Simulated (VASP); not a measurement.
Input of a VASP 6.6.1 run:

INCAR

```
PREC = Accurate
ENCUT = 600
EDIFF = 1E-6
ISMEAR = 0
SIGMA = 0.2
LREAL = F
LASPH = T
NELM = 120
ALGO = Normal
ISIF = 2
LWAVE = F
LCHARG = F
GGA = PE
NBANDS = 37
GGA_COMPAT = F
```

The input KPOINTS:

```
Automatic mesh
0
Gamma
  4 4 4
```

Contents of POSCAR:

```
BeCd4Te
1.0
    0.0000000000      4.1669076475      4.1669076475
    4.1669076475      0.0000000000      4.1669076475
    4.1669076475      4.1669076475      0.0000000000
Be Cd Te
1 4 1
Direct
    0.7500000000      0.7500000000      0.7500000000
    0.8713022309      0.3762325897      0.3762325897
    0.3762325897      0.3762325897      0.3762325897
    0.3762325897      0.8713022309      0.3762325897
    0.3762325897      0.3762325897      0.8713022309
    0.0000000000      0.0000000000      0.0000000000
```

Potentials or basis: VASP PAW PBE potentials, release 64 (Be, Cd, Te).

Launch:

```bash
$ cat potpaw_PBE.64/Be/POTCAR potpaw_PBE.64/Cd/POTCAR potpaw_PBE.64/Te/POTCAR > POTCAR
$ mpirun -np 1 vasp_std > vasp.out
```

Problem. Predict the band gap on the k mesh.

Solution. Zero (bands 28 and 29 overlap by 1.59 eV).

Problem. Predict the largest force.

Solution. 0.066 eV/Å.

Problem. Estimate the pressure.

Solution. -0.5 GPa.

Forces on the atoms (eV/Å):
```
Be   0.000  0.000  0.000
Cd  -0.038  0.038  0.038
Cd  -0.038 -0.038 -0.038
Cd   0.038 -0.038  0.038
Cd   0.038  0.038 -0.038
Te   0.000  0.000  0.000
```

Caveat: spin-orbit coupling is left out, which moves the levels of the heavy elements.

Run time: the PBE single point behind this (6 atoms in its input) took 57 s on one MPI rank of Intel Xeon 8481C. The host was shared with other jobs.
